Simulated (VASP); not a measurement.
# MnS in VASP: settings compared

The runs below take MnS through relaxation of cell and atoms, single point, with PBEsol+U, RPBE+U, PBEsol+D4+U.

Everything below comes from runs of VASP 6.6.1. Logs are shortened: lines on timing, memory, paths and dates and some standing lists are left out, and cuts for length are marked.

## Step 1: The cell of the first run

The structure is cubic, space group F-43m (No. 216). Conventional cell: a = 4.947 Å, b = 4.947 Å, c = 4.947 Å, α = 90.00°, β = 90.00°, γ = 90.00°. Within 2.8 Å of Mn (site symmetry -43m) lie 4 S at 2.14 Å. Within 2.8 Å of S (site symmetry -43m) lie 4 Mn at 2.14 Å.

## Step 2: Relaxation of cell and atoms, PBEsol+U, collinear spin, ferromagnetic start

File INCAR:

```
PREC     = Accurate       # precision mode
ENCUT    = 680            # plane-wave cutoff, eV
EDIFF    = 1E-7           # SCF threshold, eV
ISMEAR   = -1             # smearing method
SIGMA    = 0.05           # smearing width, eV
LREAL    = False          # projectors in reciprocal space
LASPH    = True           # aspherical terms in the spheres
NELM     = 200            # most SCF steps
ALGO     = Normal         # electronic algorithm
ISIF     = 3              # what is computed and relaxed
LWAVE    = False          # write WAVECAR
LCHARG   = False          # write CHGCAR
ISPIN    = 2              # spin polarisation
MAGMOM   = 4 0            # initial moments
LORBIT   = 11             # projections on sites
LMAXMIX  = 4              # l up to which the mixer works
LDAU     = True           # DFT+U
LDAUTYPE = 2            
LDAUL    = 2 -1           # shell
LDAUU    = 8 0            # U, eV
LDAUJ    = 0 0          
LDAUPRINT= 1            
GGA      = PS             # functional
IBRION   = 2              # ionic algorithm
NSW      = 60             # ionic steps
EDIFFG   = -0.01          # ionic threshold
GGA_COMPAT= False        
NELMIN   = 4
```

File KPOINTS:

```
Automatic mesh
0
Gamma
  9 9 9
```

File POSCAR:

```
MnS
1.0
    0.0000000000      2.4734634191      2.4734634191
    2.4734634191      0.0000000000      2.4734634191
    2.4734634191      2.4734634191      0.0000000000
Mn S
1 1
Direct
    0.0000000000      0.0000000000      0.0000000000
    0.7500000000      0.7500000000      0.7500000000
```

Potentials or basis: VASP PAW PBE potentials, release 64 (Mn_sv, S).

Run with:

```
$ cat potpaw_PBE.64/Mn_sv/POTCAR potpaw_PBE.64/S/POTCAR > POTCAR
$ mpirun -np 1 vasp_std > vasp.out
```

OUTCAR:

```text
PREC = Accurate
   ENCUT = 680
   EDIFF = 1E-7
   ISMEAR = -1
   LREAL = False
   LASPH = True
   NELM = 200
   ISIF = 3
   ISPIN = 2
   LORBIT = 11
   GGA = PS
   IBRION = 2
   NSW = 60
   EDIFFG = -0.01
   NELMIN = 4

 ion  position               nearest neighbor table
   1  0.000  0.000  0.000-   2 2.14   2 2.14   2 2.14   2 2.14
   2  0.750  0.750  0.750-   1 2.14   1 2.14   1 2.14   1 2.14

  LATTYP: Found a face centered cubic cell.
 ALAT       =     4.9469268382

  Lattice vectors:

 A1 = (   0.0000000000,   2.4734634191,   2.4734634191)
 A2 = (   2.4734634191,   0.0000000000,   2.4734634191)
 A3 = (   2.4734634191,   2.4734634191,   0.0000000000)

Analysis of symmetry for initial positions (statically):
=====================================================================
 Subroutine PRICEL returns:
 Original cell was already a primitive cell.

 Routine SETGRP: Setting up the symmetry group for a
 face centered cubic supercell.

 Subroutine GETGRP returns: Found 24 space group operations
 (whereof 24 operations were pure point group operations)
 out of a pool of 48 trial point group operations.

The static configuration has the point symmetry T_d .

Analysis of symmetry for dynamics (positions and initial velocities):
=====================================================================
 Subroutine PRICEL returns:
 Original cell was already a primitive cell.

 Routine SETGRP: Setting up the symmetry group for a
 face centered cubic supercell.

 Subroutine GETGRP returns: Found 24 space group operations
 (whereof 24 operations were pure point group operations)
 out of a pool of 48 trial point group operations.

The dynamic configuration has the point symmetry T_d .

Analysis of structural, dynamic, and magnetic symmetry:
=====================================================================
 Subroutine PRICEL returns:
 Original cell was already a primitive cell.

 Routine SETGRP: Setting up the symmetry group for a
 face centered cubic supercell.

 Subroutine GETGRP returns: Found 24 space group operations
[... 173 lines left out ...]
      5      -6.3448      1.00000
      6       1.1816      1.00000
[... 1008 lines left out ...]
  FREE ENERGIE OF THE ION-ELECTRON SYSTEM (eV)
  ---------------------------------------------------
  free  energy   TOTEN  =       -12.3388610159 eV

  energy  without entropy=      -12.3388610144  energy(sigma->0) =      -12.33886102

[... ionic steps 4 to 18 ...]

--------------------------------------- Ionic step       19  -------------------------------------------

 number of electron      21.0000004 magnetization      -5.0000001

------------------------ aborting loop because EDIFF is reached ----------------------------------------
[... 61 lines left out ...]
  FREE ENERGIE OF THE ION-ELECTRON SYSTEM (eV)
  ---------------------------------------------------
  free  energy   TOTEN  =       -12.3398450729 eV

  energy  without entropy=      -12.3398450716  energy(sigma->0) =      -12.33984507

atom =   1  type =  1  l = 2

 onsite density matrix

spin component  1

  0.0274 -0.0000  0.0000  0.0000 -0.0000
 -0.0000  0.0274 -0.0000  0.0000  0.0000
  0.0000 -0.0000  0.0079 -0.0000 -0.0000
  0.0000  0.0000 -0.0000  0.0274 -0.0000
 -0.0000  0.0000 -0.0000 -0.0000  0.0079

spin component  2

  0.9353 -0.0000  0.0000 -0.0000  0.0000
 -0.0000  0.9353  0.0000 -0.0000 -0.0000
  0.0000  0.0000  0.9301  0.0000 -0.0000
 -0.0000 -0.0000  0.0000  0.9353  0.0000
  0.0000 -0.0000 -0.0000  0.0000  0.9301

 occupancies and eigenvectors

  o =  0.0079  v = -0.0000  0.0000  0.9995  0.0000  0.0302  0.0000  0.0000  0.0000  0.0000  0.0000      0.0000  0.0000  0.0000  0.0000  0.0000  0.0000  0.0000  0.0000  0.0000  0.0000
  o =  0.0079  v = -0.0000  0.0000  0.0302 -0.0000 -0.9995  0.0000  0.0000  0.0000  0.0000  0.0000      0.0000  0.0000  0.0000  0.0000  0.0000  0.0000  0.0000  0.0000  0.0000  0.0000
  o =  0.0274  v =  0.0048  0.0013  0.0000 -1.0000  0.0000  0.0000  0.0000  0.0000  0.0000  0.0000      0.0000  0.0000  0.0000  0.0000  0.0000  0.0000  0.0000  0.0000  0.0000  0.0000
  o =  0.0274  v = -1.0000 -0.0067 -0.0000 -0.0048  0.0000  0.0000  0.0000  0.0000  0.0000  0.0000      0.0000  0.0000  0.0000  0.0000  0.0000  0.0000  0.0000  0.0000  0.0000  0.0000
  o =  0.0274  v =  0.0067 -1.0000  0.0000 -0.0013 -0.0000  0.0000  0.0000  0.0000  0.0000  0.0000      0.0000  0.0000  0.0000  0.0000  0.0000  0.0000  0.0000  0.0000  0.0000  0.0000
  o =  0.9301  v =  0.0000  0.0000  0.0000  0.0000  0.0000  0.0000  0.0000  0.3431  0.0000  0.9393      0.0000  0.0000  0.0000  0.0000  0.0000  0.0000  0.0000  0.0000  0.0000  0.0000
  o =  0.9301  v =  0.0000  0.0000  0.0000  0.0000  0.0000  0.0000 -0.0000 -0.9393 -0.0000  0.3431      0.0000  0.0000  0.0000  0.0000  0.0000  0.0000  0.0000  0.0000  0.0000  0.0000
  o =  0.9353  v =  0.0000  0.0000  0.0000  0.0000  0.0000  0.0000 -0.9952  0.0000 -0.0974  0.0000      0.0000  0.0000  0.0000  0.0000  0.0000  0.0000  0.0000  0.0000  0.0000  0.0000
  o =  0.9353  v =  0.0000  0.0000  0.0000  0.0000  0.0000  0.0000 -0.0974 -0.0000  0.9952 -0.0000      0.0000  0.0000  0.0000  0.0000  0.0000  0.0000  0.0000  0.0000  0.0000  0.0000
  o =  0.9353  v =  0.0000  0.0000  0.0000  0.0000  0.0000  1.0000  0.0000  0.0000  0.0000  0.0000      0.0000  0.0000  0.0000  0.0000  0.0000  0.0000  0.0000  0.0000  0.0000  0.0000

--------------------------------------- Ionic step       21  -------------------------------------------

 number of electron      21.0000005 magnetization      -5.0000001

 Free energy of the ion-electron system (eV)
  ---------------------------------------------------
  ext. energy  EPLUGINS =         0.00000000
  ---------------------------------------------------
  free energy    TOTEN  =       -12.33989364 eV

  energy without entropy =      -12.33989364  energy(sigma->0) =      -12.33989364

 E-fermi :   5.0014     XC(G=0):  -9.3147

 val. band max:        4.1912794005   @ k =   0.0000   0.0000   0.0000
 cond. band min:       5.7210750555   @ k =   0.0000   0.0000   0.0000
 fundamental gap:      1.5297956551
 Fermi energy:         5.0013995177

 spin component 1

 k-point     1 :       0.0000    0.0000    0.0000
  band No.  band energies     occupation
      1     -71.8893      1.00000
      2     -40.8232      1.00000
      3     -40.8232      1.00000
      4     -40.8232      1.00000
      5      -8.3628      1.00000
      6       2.3560      1.00000
[... 936 lines left out ...]
  FREE ENERGIE OF THE ION-ELECTRON SYSTEM (eV)
  ---------------------------------------------------
  free  energy   TOTEN  =       -12.3398936438 eV

  energy  without entropy=      -12.3398936426  energy(sigma->0) =      -12.33989364

 reached required accuracy - stopping structural energy minimisation

 total charge

# of ion       s       p       d       tot
------------------------------------------
    1        2.147   6.016   4.739  12.901
    2        1.307   2.466   0.000   3.772
--------------------------------------------------
tot          3.453   8.481   4.739  16.673

 magnetization (x)

# of ion       s       p       d       tot
------------------------------------------
    1       -0.032  -0.024  -4.546  -4.602
    2       -0.004   0.013   0.000   0.009
--------------------------------------------------
tot         -0.036  -0.011  -4.546  -4.593
```

CONTCAR:

```text
MnS
   1.00000000000000
     0.0000000000000000    2.8383553731976905    2.8383553731976905
     2.8383553731976905   -0.0000000000000000    2.8383553731976905
     2.8383553731976905    2.8383553731976905   -0.0000000000000000
  Mn              S
     1     1
Direct
     0.0000000000000000    0.0000000000000000    0.0000000000000000
     0.7500000000000000    0.7500000000000000    0.7500000000000000

  0.00000000E+00  0.00000000E+00  0.00000000E+00
  0.00000000E+00  0.00000000E+00  0.00000000E+00
```

Run time: 16 min. Hardware: 1 thread of AMD EPYC 7R43 (Zen 3), shared host; peak memory 0.18 GiB.

What came out:

| Quantity | Value |
| --- | --- |
| Free energy | -12.3399 eV |
| Relaxed volume | 22.87 Å³/atom |
| Relaxed cell | a = 4.014 Å, b = 4.014 Å, c = 4.014 Å, α = 60.00°, β = 60.00°, γ = 60.00° |
| Space group after relaxing (to 0.1 Å) | F-43m (No. 216) |
| Energy gained by relaxing | 1082.4 meV/atom |
| Ionic steps | 21 |
| Pressure after relaxing | 0.0 GPa |
| Band gap on the k mesh | 1.53 eV |
| Net moment | -5.00 μB per cell |
| Site moments | Mn -4.60; S +0.01 μB |
| Valence electrons inside the program's atomic spheres | Mn 12.90; S 3.77 |

The path:
```tsv
step	energy change (eV)	largest force (eV/Å)	pressure (GPa)	volume (Å³)
1	0.0000	0.0000	62.25	30.27
2	-1.4097	0.0000	-9.74	64.01
3	-2.1638	0.0000	-0.67	46.21
4	-2.1648	0.0000	-0.18	45.85
5	-2.1646	0.0000	0.32	45.49
6	-2.1646	0.0000	0.32	45.49
7	-2.1647	0.0000	0.32	45.50
8	-2.1647	0.0000	0.31	45.50
9	-2.1647	0.0000	0.31	45.50
10	-2.1647	0.0000	0.31	45.50
11	-2.1647	0.0000	0.31	45.50
12	-2.1647	0.0000	0.31	45.50
13	-2.1647	0.0000	0.31	45.50
14	-2.1647	0.0000	0.30	45.51
15	-2.1647	0.0000	0.30	45.51
16	-2.1647	0.0000	0.29	45.52
17	-2.1647	0.0000	0.26	45.54
18	-2.1648	0.0000	0.22	45.58
19	-2.1649	0.0000	0.11	45.66
20	-2.1648	0.0000	-0.15	45.83
21	-2.1649	0.0000	-0.02	45.73
```

Final structure:
```xyz
2
Lattice="0.0000 2.8384 2.8384 2.8384 0.0000 2.8384 2.8384 2.8384 0.0000" Properties=species:S:1:pos:R:3 pbc="T T T"
Mn    0.0000    0.0000    0.0000
S     4.2575    4.2575    4.2575
```

Eigenvalues of the final occupation matrices:
| site | spin | trace | eigenvalues |
| --- | --- | --- | --- |
| site 1 d | 1 | 0.10 | 0.01 0.01 0.03 0.03 0.03 |
| site 1 d | 2 | 4.67 | 0.93 0.93 0.94 0.94 0.94 |

Caveat: the volume moved by over 15 % at a fixed basis, so the end points are rough; the PAW data sets were made with another functional, which shifts forces and pressure a little; a cell with one magnetic atom can't hold antiferromagnetic order, which such compounds often take. The state reached can hang on the start; a lower one may exist.

## Step 3: Single point, RPBE+U, collinear spin, ferromagnetic start

File INCAR:

```
SYSTEM = MnS
PREC = Accurate ; ENCUT = 520
EDIFF = 1E-6 ; ISMEAR = -1
SIGMA = 0.05 ; LREAL = .False.
LASPH = .True. ; NELM = 150
ALGO = Fast ; ISIF = 2
LWAVE = .False. ; LCHARG = .False.
ISPIN = 2 ; MAGMOM = 4 0
LORBIT = 11 ; LMAXMIX = 4
LDAU = .True. ; LDAUTYPE = 2
LDAUL = 2 -1 ; LDAUU = 7 0
LDAUJ = 0 0 ; LDAUPRINT = 1
GGA = RP ; NBANDS = 20
```

File KPOINTS:

```
regular mesh
0
Gamma
  9 9 9
  0 0 0
```

POSCAR is that of step 2.

Potentials or basis: VASP PAW PBE potentials, release 64 (Mn_pv, S).

Run with:

```
$ cat potpaw_PBE.64/Mn_pv/POTCAR potpaw_PBE.64/S/POTCAR > POTCAR
$ mpirun -np 1 vasp_std > vasp.out
```

Wall time 1.9 min (1 thread of Oxide Virtual Turin-like, shared host); peak memory 0.15 GiB.

Results (log left out):

- Free energy: -8.9126 eV
- Pressure: 71.9 GPa
- Net moment: 4.91 μB per cell
- Site moments: Mn +4.53; S +0.03 μB
- Valence electrons inside the program's atomic spheres: Mn 11.87; S 4.05

Levels at points of the mesh, in eV from the Fermi level:
Spin up:
| k point | band 10 | band 11 | band 12 | band 13 | band 14 | band 15 |
| --- | --- | --- | --- | --- | --- | --- |
| (0.00, 0.00, 0.00) | 0.47 | 0.47 | 0.47 | 2.65 | 6.39 | 6.39 |
Spin down:
```
           k point  band 3  band 4  band 5  band 6  band 7  band 8  band 9  band 10  band 11  band 12
(0.00, 0.00, 0.00)  -46.39  -15.69   -3.86   -3.86   -3.86    2.88    2.88     3.45     6.03     6.03
```

Eigenvalues of the final occupation matrices:
```tsv
site	spin	trace	eigenvalues
site 1 d	1	4.73	0.94 0.94 0.95 0.95 0.95
site 1 d	2	0.35	0.03 0.03 0.10 0.10 0.10
```

Caveat: the cell stands under pressure; the PAW data sets were made with another functional, which shifts forces and pressure a little; a cell with one magnetic atom can't hold antiferromagnetic order, which such compounds often take.

## Step 4: Single point, PBEsol+D4+U, collinear spin, ferromagnetic start (atoms moved at random)

File INCAR:

```
  PREC = Accurate
  ENCUT = 500
  EDIFF = 1E-6
  ISMEAR = 0
  SIGMA = 0.05
  LREAL = F
  LASPH = T
  NELM = 200
  ALGO = Normal
  ISIF = 2
  LWAVE = F
  LCHARG = F
  ISPIN = 2
  MAGMOM = 3 0
  LORBIT = 11
  NUPDOWN = 3.0
  LMAXMIX = 4
  LDAU = T
  LDAUTYPE = 2
  LDAUL = 2 -1
  LDAUU = 3.5 0
  LDAUJ = 0 0
  LDAUPRINT = 1
  GGA = PS
  IVDW = 13
  NBANDS = 20
  GGA_COMPAT = F
```

File KPOINTS:

```
regular mesh
0
Gamma
  9 9 9
```

File POSCAR:

```
MnS
1.0
    0.0000000000      2.4734634191      2.4734634191
    2.4734634191      0.0000000000      2.4734634191
    2.4734634191      2.4734634191      0.0000000000
Mn S
1 1
Direct
   -0.0014910000      0.0016820000     -0.0019870000
    0.7524960000      0.7459600000      0.7511990000
```

Run with:

```
$ cat potpaw_PBE.64/Mn_pv/POTCAR potpaw_PBE.64/S/POTCAR > POTCAR
$ mpirun -np 1 vasp_std > vasp.out
```

Run time: 9.6 min. Hardware: 1 thread of Oxide Virtual Turin-like, shared host; peak memory 0.37 GiB.

Results (log left out):

```
Free energy                                           : -12.0921 eV
Pressure                                              : 19.4 GPa
Largest force                                         : 0.266 eV/Å
Net moment                                            : 3.00 μB per cell
Site moments                                          : Mn +3.09; S -0.14 μB
Valence electrons inside the program's atomic spheres : Mn 11.97; S 3.80
Dispersion energy per atom                            : -0.270 eV
```

Forces in eV/Å, atoms in the order of the input:
```
Mn  -0.091  0.240 -0.068
S    0.091 -0.240  0.068
```

Stress tensor (GPa, compression positive):
```
19.46 -0.46  1.72
-0.46 19.38 -0.63
 1.72 -0.63 19.47
```

Eigenvalues of the final occupation matrices:
| site | spin | trace | eigenvalues |
| --- | --- | --- | --- |
| site 1 d | 1 | 4.14 | 0.79 0.79 0.80 0.88 0.88 |
| site 1 d | 2 | 1.13 | 0.11 0.11 0.29 0.30 0.31 |

Caveat: the cell differs from its parent crystal (atoms moved at random); the cell stands under pressure; the PAW data sets were made with another functional, which shifts forces and pressure a little; the total moment is fixed, so each spin has its own Fermi level and the state may be an excited one; a cell with one magnetic atom can't hold antiferromagnetic order, which such compounds often take. The state reached can hang on the start; a lower one may exist.

## Step 5: The runs side by side

| task | level | potentials or basis | U | fixed moment (μB) | cell | cutoff (eV) | smearing | gap on the mesh (eV) | pressure (GPa) | moment (μB) |
| --- | --- | --- | --- | --- | --- | --- | --- | --- | --- | --- |
| relaxation of cell and atoms | PBEsol+U | VASP PAW PBE potentials, release 64 (Mn_sv, S) | Mn d U = 8.0 eV | - | relaxed, atomic positions A | 680 | fermi-dirac 0.05 eV | 1.53 | 0.0 | 5.00 |
| single point | RPBE+U | VASP PAW PBE potentials, release 64 (Mn_pv, S) | Mn d U = 7.0 eV | - | as given, atomic positions A | 520 | fermi-dirac 0.05 eV | none | 71.9 | 4.91 |
| single point | PBEsol+D4+U | VASP PAW PBE potentials, release 64 (Mn_pv, S) | Mn d U = 3.5 eV | 3.0 | as given, atomic positions B | 500 | gaussian 0.05 eV | - | 19.4 | 3.00 |

Alike in all rows: spin collinear, ferromagnetic start; k mesh 9 × 9 × 9.

Caveats: the PAW data sets were made with another functional, which shifts forces and pressure a little; a cell with one magnetic atom can't hold antiferromagnetic order, which such compounds often take; the cell stands under pressure (at least some runs); the volume moved by over 15 % at a fixed basis, so the end points are rough (at least some runs); the total moment is fixed, so each spin has its own Fermi level and the state may be an excited one (at least some runs).

Total energies depend on the potentials used, so only differences within one code and one set of settings carry meaning.

The gap in the log of VASP goes by the Fermi energy; the results here count the filled bands.